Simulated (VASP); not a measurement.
# TaC (Fm-3m) in VASP: single point with LDA

Aim: the single point of TaC with LDA.

Program: VASP 6.6.1. These are calculated values, not measurements. Logs are shortened: lines on timing, memory, paths and dates and some standing lists are left out, and cuts for length are marked.

## Step 1: The cell of the first run

The structure is cubic, space group Fm-3m (No. 225). Conventional cell: a = 4.353 Å, b = 4.353 Å, c = 4.353 Å, α = 90.00°, β = 90.00°, γ = 90.00°. Ta (site symmetry m-3m) has 6 C at 2.18 Å within 2.9 Å. Within 2.9 Å of C (site symmetry m-3m) lie 6 Ta at 2.18 Å.

## Step 2: Single point, LDA (10.31 Å³/atom)

File INCAR:

```
SYSTEM = TaC
  PREC = Accurate
  ENCUT = 700
  EDIFF = 1E-6
  ISMEAR = 0
  SIGMA = 0.05
  LREAL = .False.
  LASPH = .True.
  NELM = 120
  ALGO = Normal
  ISIF = 2
  LWAVE = .False.
  LCHARG = .False.
  GGA = CA
  NBANDS = 16
  GGA_COMPAT = .False.
```

File KPOINTS:

```
Automatic mesh
0
Gamma
  10 10 10
  0 0 0
```

File POSCAR:

```
TaC
1.0
    0.0000000000      2.1767135451      2.1767135451
    2.1767135451      0.0000000000      2.1767135451
    2.1767135451      2.1767135451      0.0000000000
Ta C
1 1
Direct
    0.0000000000      0.0000000000      0.0000000000
    0.5000000000      0.5000000000      0.5000000000
```

Potentials or basis: VASP PAW LDA potentials, release 64 (Ta_sv_GW, C).

Command:

```sh
$ cat potpaw_LDA.64/Ta_sv_GW/POTCAR potpaw_LDA.64/C/POTCAR > POTCAR
$ mpirun -np 1 vasp_std > vasp.out
```

OUTCAR:

```text
SYSTEM = TaC
   PREC = Accurate
   ENCUT = 700
   EDIFF = 1E-6
   ISMEAR = 0
   LREAL = .False.
   LASPH = .True.
   NELM = 120
   ISIF = 2
   GGA = CA

 ion  position               nearest neighbor table
   1  0.000  0.000  0.000-   2 2.18   2 2.18   2 2.18   2 2.18   2 2.18   2 2.18
   2  0.500  0.500  0.500-   1 2.18   1 2.18   1 2.18   1 2.18   1 2.18   1 2.18

  LATTYP: Found a face centered cubic cell.
 ALAT       =     4.3534270902

  Lattice vectors:

 A1 = (   0.0000000000,   2.1767135451,   2.1767135451)
 A2 = (   2.1767135451,   0.0000000000,   2.1767135451)
 A3 = (   2.1767135451,   2.1767135451,   0.0000000000)

Analysis of symmetry for initial positions (statically):
=====================================================================
 Subroutine PRICEL returns:
 Original cell was already a primitive cell.

 Routine SETGRP: Setting up the symmetry group for a
 face centered cubic supercell.

 Subroutine GETGRP returns: Found 48 space group operations
 (whereof 48 operations were pure point group operations)
 out of a pool of 48 trial point group operations.

The static configuration has the point symmetry O_h .

Analysis of symmetry for dynamics (positions and initial velocities):
=====================================================================
 Subroutine PRICEL returns:
 Original cell was already a primitive cell.

 Routine SETGRP: Setting up the symmetry group for a
 face centered cubic supercell.

 Subroutine GETGRP returns: Found 48 space group operations
 (whereof 48 operations were pure point group operations)
 out of a pool of 48 trial point group operations.

The dynamic configuration has the point symmetry O_h .

 Subroutine INISYM returns: Found 48 space group operations
 (whereof 48 operations are pure point group operations),
 and found     1 'primitive' translations

----------------------------------------------------------------------------------------

                                     Primitive cell

  volume of cell :      20.6269

  direct lattice vectors                    reciprocal lattice vectors
     0.000000000  2.176713545  2.176713545    -0.229704088  0.229704088  0.229704088
     2.176713545  0.000000000  2.176713545     0.229704088 -0.229704088  0.229704088
     2.176713545  2.176713545  0.000000000     0.229704088  0.229704088 -0.229704088

  length of vectors
     3.078337817  3.078337817  3.078337817     0.397859151  0.397859151  0.397859151

  position of ions in fractional coordinates (direct lattice)
     0.000000000  0.000000000  0.000000000
     0.500000000  0.500000000  0.500000000

  ion indices of the primitive-cell ions
   primitive index   ion index
                 1           1
                 2           2

----------------------------------------------------------------------------------------

 KPOINTS: Automatic mesh

Automatic generation of k-mesh.
 Grid dimensions read from file:
 generate k-points for:   10   10   10

 Generating k-lattice:

  Cartesian coordinates                     Fractional coordinates (reciprocal lattice)
    -0.022970409  0.022970409  0.022970409     0.100000000  0.000000000  0.000000000
     0.022970409 -0.022970409  0.022970409     0.000000000  0.100000000  0.000000000
     0.022970409  0.022970409 -0.022970409     0.000000000  0.000000000  0.100000000

  Length of vectors
     0.039785915  0.039785915  0.039785915

  Shift w.r.t. Gamma in fractional coordinates (k-lattice)
     0.000000000  0.000000000  0.000000000

 Subroutine IBZKPT returns following result:
 ===========================================

 Found     47 irreducible k-points:

 Following reciprocal coordinates:
            Coordinates               Weight
  0.000000  0.000000  0.000000      1.000000
  0.100000  0.000000  0.000000      8.000000
  0.200000  0.000000  0.000000      8.000000
  0.300000  0.000000  0.000000      8.000000
  0.400000  0.000000  0.000000      8.000000
  0.500000  0.000000  0.000000      4.000000
[... 16 lines left out ...]
  0.300000  0.300000  0.000000      6.000000
  0.400000  0.300000  0.000000     24.000000
 [... further k-points ...]
   k-points           NKPTS =     47   k-points in BZ     NKDIM =     47   number of bands    NBANDS=     16
   number of dos      NEDOS =    301   number of ions     NIONS =      2
   total plane-waves  NPLWV =  21952
   dimension x,y,z NGX =    28 NGY =   28 NGZ =   28
   dimension x,y,z NGXF=    56 NGYF=   56 NGZF=   56
   ions per type =               1   1
   NGX,Y,Z   is equivalent  to a cutoff of  15.12, 15.12, 15.12 a.u.
   NGXF,Y,Z  is equivalent  to a cutoff of  30.24, 30.24, 30.24 a.u.
 SYSTEM =  TaC
   PREC   = accura    normal or accurate (medium, high low for compatibility)
   ISTART =      0    job   : 0-new  1-cont  2-samecut
   ICHARG =      2    charge: 1-file 2-atom 10-const
   ISPIN  =      1    spin polarized calculation?
   LNONCOLLINEAR =      F non collinear calculations
   LSORBIT =      F    spin-orbit coupling
   LASPH  =      T    aspherical Exc in radial PAW
   ENCUT  =  700.0 eV  51.45 Ry    7.17 a.u.   6.64  6.64  6.64*2*pi/ulx,y,z
   NELM   =    120;   NELMIN=  2; NELMDL= -5     # of ELM steps
   EDIFF  = 0.1E-05   stopping-criterion for ELM
   LREAL  =      F    real-space projection
   EDIFFG = 0.1E-04   stopping-criterion for IOM
   NSW    =      0    number of steps for IOM
   IBRION =     -1    ionic relax: 0-MD 1-quasi-New 2-CG
   NFREE  =      0    steps in history (QN), initial steepest desc. (CG)
   ISIF   =      2    stress and relaxation
   ISYM   =      2    0-nonsym 1-usesym 2-fastsym
   POTIM  = 0.5000    time-step for ionic-motion
   TEBEG  =    0.0;   TEEND  =   0.0 temperature during run
   PSTRESS=    0.0 pullay stress
   NELECT =      17.0000    total number of electrons
   NUPDOWN=      -1.0000    fix difference up-down
   EMIN   =  10.00;   EMAX   =-10.00  energy-range for DOS
   EFERMI =   0.00;   METHOD = LEGACY
   ISMEAR =     0;   SIGMA  =   0.05  broadening in eV -4-tet -1-fermi 0-gaus
   EFERMI_NEDOS =   21; number of points for ismear=-14 and -15
   IALGO  =     38    algorithm
   IMIX   =      4    mixing-type and parameters
     AMIX     =   0.40;   BMIX     =  1.00
     AMIX_MAG =   1.60;   BMIX_MAG =  1.00
  volume/ion in A,a.u.               =      10.31        69.60
  Fermi-wavevector in a.u.,A,eV,Ry     =   1.534899  2.900539 32.054177  2.355916
  Thomas-Fermi vector in A             =   2.641763
   LORBIT       =      0    0 simple, 1 ext, 2 COOP (PROOUT), +10 PAW based schemes
   GGA     = CA    functional components
   LHFCALC =     F    Hartree Fock is set to
   AEXX    =    0.0000 exact exchange contribution
   IVDW    =     0    specifies the selected vdW correction
   LEPSILON=     F    determine dielectric tensor
   LRPA    =     F    only Hartree local field effects (RPA)
 non-spin polarized calculation
 Gauss-broadening in eV      SIGMA  =   0.05
  energy-cutoff  :      700.00
  volume of cell :       20.63
 maximum number of plane-waves:       893
   NGX = 13   NGY = 13   NGZ = 13

 number of electron      17.0000000 magnetization

 Free energy of the ion-electron system (eV)
  ---------------------------------------------------
  ext. energy  EPLUGINS =         0.00000000
  ---------------------------------------------------
  free energy    TOTEN  =       -26.76444523 eV

  energy without entropy =      -26.76401593  energy(sigma->0) =      -26.76423058

 E-fermi :  13.1054     XC(G=0): -14.1496

 val. band max:       13.0941273333   @ k =   0.2000   0.0000   0.0000
 cond. band min:      13.3548144180   @ k =  -0.4000   0.3000   0.0000
 fundamental gap:      0.2606870847
 Fermi energy:        13.1053990701

 k-point     1 :       0.0000    0.0000    0.0000
  band No.  band energies     occupation
      1     -54.9859      2.00000
      2     -21.4143      2.00000
      3     -21.4143      2.00000
      4     -21.4143      2.00000
      5      -1.8522      2.00000
      6      11.7323      2.00000
[... 8 lines left out ...]
     15      23.1956      0.00000
     16      38.7213      0.00000

 k-point     2 :       0.1000    0.0000    0.0000
  band No.  band energies     occupation
      1     -54.9794      2.00000
      2     -21.5108      2.00000
      3     -21.4236      2.00000
      4     -21.4236      2.00000
      5      -1.5400      2.00000
      6      10.5323      2.00000
[... 8 lines left out ...]
     15      23.9531      0.00000
     16      35.7517      0.00000

 k-point     3 :       0.2000    0.0000    0.0000
  band No.  band energies     occupation
      1     -54.9627      2.00000
      2     -21.7563      2.00000
      3     -21.4478      2.00000
      4     -21.4478      2.00000
      5      -0.6716      2.00000
      6       8.7278      2.00000
[... 8 lines left out ...]
     15      25.7753      0.00000
     16      32.5046      0.00000

 k-point     4 :       0.3000    0.0000    0.0000
  band No.  band energies     occupation
      1     -54.9418      2.00000
      2     -22.0464      2.00000
      3     -21.4775      2.00000
      4     -21.4775      2.00000
      5       0.5813      2.00000
      6       6.9355      2.00000
[... 8 lines left out ...]
     15      27.1519      0.00000
     16      30.2030      0.00000

 k-point     5 :       0.4000    0.0000    0.0000
  band No.  band energies     occupation
      1     -54.9250      2.00000
      2     -22.2714      2.00000
      3     -21.5013      2.00000
      4     -21.5013      2.00000
      5       2.0136      2.00000
      6       5.2780      2.00000
[... 8 lines left out ...]
     15      27.3913      0.00000
     16      27.3913      0.00000

 k-point     6 :       0.5000    0.0000    0.0000
  band No.  band energies     occupation
      1     -54.9185      2.00000
      2     -22.3553      2.00000
      3     -21.5103      2.00000
      4     -21.5103      2.00000
      5       3.1624      2.00000
      6       4.0754      2.00000
[... 8 lines left out ...]
     15      26.0552      0.00000
     16      26.0552      0.00000

 k-point     7 :       0.1000    0.1000    0.0000
  band No.  band energies     occupation
      1     -54.9773      2.00000
      2     -21.5043      2.00000
      3     -21.4459      2.00000
      4     -21.4459      2.00000
      5      -1.4446      2.00000
      6      10.0468      2.00000
[... 8 lines left out ...]
     15      24.1945      0.00000
     16      35.6347      0.00000

 k-point     8 :       0.2000    0.1000    0.0000
  band No.  band energies     occupation
      1     -54.9640      2.00000
      2     -21.6865      2.00000
      3     -21.4807      2.00000
      4     -21.4626      2.00000
      5      -0.7905      2.00000
      6       8.5507      2.00000
[... 8 lines left out ...]
     15      25.6808      0.00000
     16      32.4887      0.00000

 k-point     9 :       0.3000    0.1000    0.0000
  band No.  band energies     occupation
      1     -54.9445      2.00000
      2     -21.9532      2.00000
      3     -21.5144      2.00000
      4     -21.4921      2.00000
      5       0.2769      2.00000
      6       7.1184      2.00000
[... 8 lines left out ...]
     15      27.1512      0.00000
     16      30.2373      0.00000
[... 172 lines left out ...]
 k-point    19 :       0.5000    0.2000    0.0000
  band No.  band energies     occupation
      1     -54.9107      2.00000
      2     -22.2205      2.00000
      3     -21.7013      2.00000
      4     -21.5913      2.00000
      5       1.8408      2.00000
      6       5.6426      2.00000
[... 8 lines left out ...]
     15      25.8865      0.00000
     16      28.2252      0.00000

 k-point    20 :      -0.4000    0.2000    0.0000
  band No.  band energies     occupation
      1     -54.9094      2.00000
      2     -22.2257      2.00000
      3     -21.7515      2.00000
      4     -21.5591      2.00000
      5       2.2406      2.00000
      6       5.2162      2.00000
[... 8 lines left out ...]
     15      26.8768      0.00000
     16      27.7505      0.00000

 k-point    21 :      -0.3000    0.2000    0.0000
  band No.  band energies     occupation
      1     -54.9186      2.00000
      2     -22.1312      2.00000
      3     -21.7478      2.00000
      4     -21.5118      2.00000
      5       1.8134      2.00000
      6       5.5906      2.00000
[... 8 lines left out ...]
     15      27.2268      0.00000
     16      27.7811      0.00000

 k-point    22 :      -0.2000    0.2000    0.0000
  band No.  band energies     occupation
      1     -54.9346      2.00000
      2     -21.9938      2.00000
      3     -21.6663      2.00000
      4     -21.4673      2.00000
      5       0.8519      2.00000
      6       6.6246      2.00000
[... 8 lines left out ...]
     15      27.5224      0.00000
     16      28.0230      0.00000

 k-point    23 :       0.3000    0.3000    0.0000
  band No.  band energies     occupation
      1     -54.9271      2.00000
      2     -21.9855      2.00000
      3     -21.6293      2.00000
      4     -21.6293      2.00000
      5       0.3690      2.00000
      6       6.8506      2.00000
[... 8 lines left out ...]
     15      27.3965      0.00000
     16      29.9807      0.00000

 k-point    24 :       0.4000    0.3000    0.0000
  band No.  band energies     occupation
      1     -54.9138      2.00000
      2     -22.1038      2.00000
      3     -21.6928      2.00000
      4     -21.6635      2.00000
      5       0.6285      2.00000
      6       7.0615      2.00000
[... 8 lines left out ...]
     15      25.9293      0.00000
     16      29.9925      0.00000

 [... further k-points ...]

------------------------ aborting loop because EDIFF is reached ----------------------------------------

  FORCE on cell =-STRESS in cart. coord.  units (eV):
  Direction    XX          YY          ZZ          XY          YZ          ZX
  --------------------------------------------------------------------------------------
  -------------------------------------------------------------------------------------
  Total        2.2275162      2.2275162      2.2275162     -0.0000000     -0.0000000      0.0000000
  in kB      173.0205234    173.0205234    173.0205234     -0.0000000     -0.0000000      0.0000000
  external PRESSURE =     173.0205234 kB  Pullay stress =       0.0000000 kB

 VOLUME and BASIS-vectors are now :
 -----------------------------------------------------------------------------
  energy-cutoff  :      700.00
  volume of cell :       20.63
      direct lattice vectors                 reciprocal lattice vectors
     0.000000000  2.176713545  2.176713545    -0.229704088  0.229704088  0.229704088
     2.176713545  0.000000000  2.176713545     0.229704088 -0.229704088  0.229704088
     2.176713545  2.176713545  0.000000000     0.229704088  0.229704088 -0.229704088

 POSITION                                       TOTAL-FORCE (eV/Angst)
 -----------------------------------------------------------------------------------
      0.00000      0.00000      0.00000         0.000000      0.000000      0.000000
      2.17671      2.17671      2.17671        -0.000000      0.000000     -0.000000
 -----------------------------------------------------------------------------------
    total drift:                               -0.000000      0.000000      0.000000

  FREE ENERGIE OF THE ION-ELECTRON SYSTEM (eV)
  ---------------------------------------------------
  free  energy   TOTEN  =       -26.7644452315 eV

  energy  without entropy=      -26.7640159348  energy(sigma->0) =      -26.76423058
```

It took 20 s on 1 thread of AMD EPYC 7R13 (Zen 3), shared host; peak memory 0.14 GiB.

Results:

```
Free energy            : -26.7644 eV
Pressure               : 17.3 GPa
Band gap on the k mesh : zero (an odd number of electrons rules out a gap without spin polarisation)
```

Caveat: the cell stands under pressure; spin-orbit coupling is left out, which moves the levels of the heavy elements; an odd number of electrons without spin polarisation forces a metal; a magnetic or distorted state may lie lower.

The gap in the log of VASP goes by the Fermi energy; the results here count the filled bands.